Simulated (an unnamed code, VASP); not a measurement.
# Two plane-wave programs on WS2

POSCAR

```
WS2
1.0
    1.5894572584      0.9176735760      6.2041512999
   -1.5894572584      0.9176735760      6.2041512999
    0.0000000000     -1.8353471520      6.2041512999
W S
1 2
Direct
    0.0000000000      0.0000000000      0.0000000000
    0.5810000000      0.5810000000      0.5810000000
    0.7503000000      0.7503000000      0.7503000000
```

Contents of INCAR.step1:

```
  ALGO = Normal
  EDIFF = 1E-4
  ENCUT = 520
  GGA = PE
  ISMEAR = -1
  LASPH = T
  LCHARG = F
  LREAL = F
  LWAVE = T
  NBANDS = 20
  NELM = 100
  PREC = Accurate
  SIGMA = 0.05
```

File INCAR.step2:

```
  ALGO = Normal
  EDIFF = 1E-6
  ENCUT = 520
  ISIF = 2
  ISMEAR = -1
  ISTART = 1
  LASPH = T
  LCHARG = F
  LMIXTAU = T
  LREAL = F
  LWAVE = F
  METAGGA = R2SCAN
  NBANDS = 20
  NELM = 100
  PREC = Accurate
  SIGMA = 0.05
```

KPOINTS

```
k-points
0
Gamma
  10 10 10
```

Contents of input.yaml:

```yaml
crystal:
  lattice:
    - [1.5894572584, 0.917673576, 6.2041512999]
    - [-1.5894572584, 0.917673576, 6.2041512999]
    - [0.0, -1.835347152, 6.2041512999]
  atoms:
    - { symbol: W, position: [0.0, 0.0, 0.0] }
    - { symbol: S, position: [0.581, 0.581, 0.581] }
    - { symbol: S, position: [0.7503, 0.7503, 0.7503] }
hamiltonian:
  xc: r2scan
  pseudopotentials: { kind: paw }
kpoints:
  mp_grid: { grid: [10, 10, 10] }
scf:
  occupations: { method: fermi_dirac, width: 0.05 }
output:
  forces: true
  stress: true
  eigenvalues: true
  write_density: true
  write_potential: true
  elf: true
  volumetric_format: npy
```

Alike in both runs: task single point; functional r2SCAN; k mesh 10 × 10 × 10; occupations fermi-dirac, width 0.05 eV; no spin polarisation.

```csv
,VASP,unnamed code
version,VASP 6.6.1,unnamed code
potentials or method,"VASP PAW PBE potentials, release 64 (W_sv, S)",unnamed-code PAW
plane-wave cutoff (eV),520,500
valence electrons in the cell,26,26
```

```tsv
	VASP	unnamed code	unnamed code less VASP
gap on the k mesh at the Fermi level (eV)	1.20	1.19	-0.014
least direct gap on the mesh (eV)	2.31	2.30	-0.004
pressure (GPa)	-0.6	-0.8	-0.18
traceless stress, the component that is largest in VASP (GPa)	-0.96	-0.91	+0.055
rms of the force components (eV/Å)	0.300	0.307	+0.0063
```

VASP's potentials were made for PBE, not for r2SCAN. Atom by atom the forces differ by 0.010 eV/Å (rms over components).

Spin-orbit coupling is off throughout.

Cost of the runs:

- unnamed code: 17 s of wall time on 2 threads of an Arm Neoverse V2, started by `dft run input.yaml --threads 2 --pin off --max-ram 5632MiB --backend cpu --events-out ev --progress --plain --runs-dir out`.

Each time is that of a single run on a host shared with other jobs, which can slow it. A run may also have computed things that aren't shown. The unnamed code was a development build. These times show the scale of the cost.
